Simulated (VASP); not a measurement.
A run of VASP 6.6.1 is set up as follows.

File INCAR:

```
  PREC = Accurate
  ENCUT = 560
  EDIFF = 1E-6
  ISMEAR = -1
  SIGMA = 0.05
  LREAL = False
  LASPH = True
  NELM = 120
  ALGO = Normal
  ISIF = 2
  LWAVE = False
  LCHARG = True
  LELF = True
  LVHAR = True
  NBANDS = 16
  GGA_COMPAT = False
```

KPOINTS

```
regular mesh
0
Gamma
  10 10 10
```

The input POSCAR:

```
AlOs
1.0
    2.9979119800      0.0000000000      0.0000000000
    0.0000000000      2.9979119800      0.0000000000
    0.0000000000      0.0000000000      2.9979119800
Al Os
1 1
Direct
   -0.1050000000     -0.1050000000     -0.1050000000
    0.6050000000      0.6050000000      0.6050000000
```

Potentials or basis: VASP PAW LDA potentials, release 64 (Al, Os_sv_GW).

Run with:

```console
$ cat potpaw_LDA.64/Al/POTCAR potpaw_LDA.64/Os_sv_GW/POTCAR > POTCAR
$ mpirun -np 1 vasp_std > vasp.out
```

Predict the pressure.

171.8 GPa.

Predict the band gap on the k mesh.

zero (an odd number of electrons rules out a gap without spin polarisation).

Stress tensor (GPa, compression positive):
```
171.85 169.34 169.34
169.34 171.85 169.34
169.34 169.34 171.85
```

Caveat: the cell differs from its parent crystal (shortest bond scaled by 0.58); atoms lie so close that the PAW spheres overlap strongly, which falsifies energies and pressures; the cell stands under pressure; spin-orbit coupling is left out, which moves the levels of the heavy elements; forces of over 1 eV/Å act on the atoms, so gaps and moduli don't describe the material at rest.

Time and hardware: the LDA single point behind this (2 atoms in its input) took 22 s of wall time on one MPI rank of AMD EPYC 9R45 (Zen 5). The host was shared with other jobs.
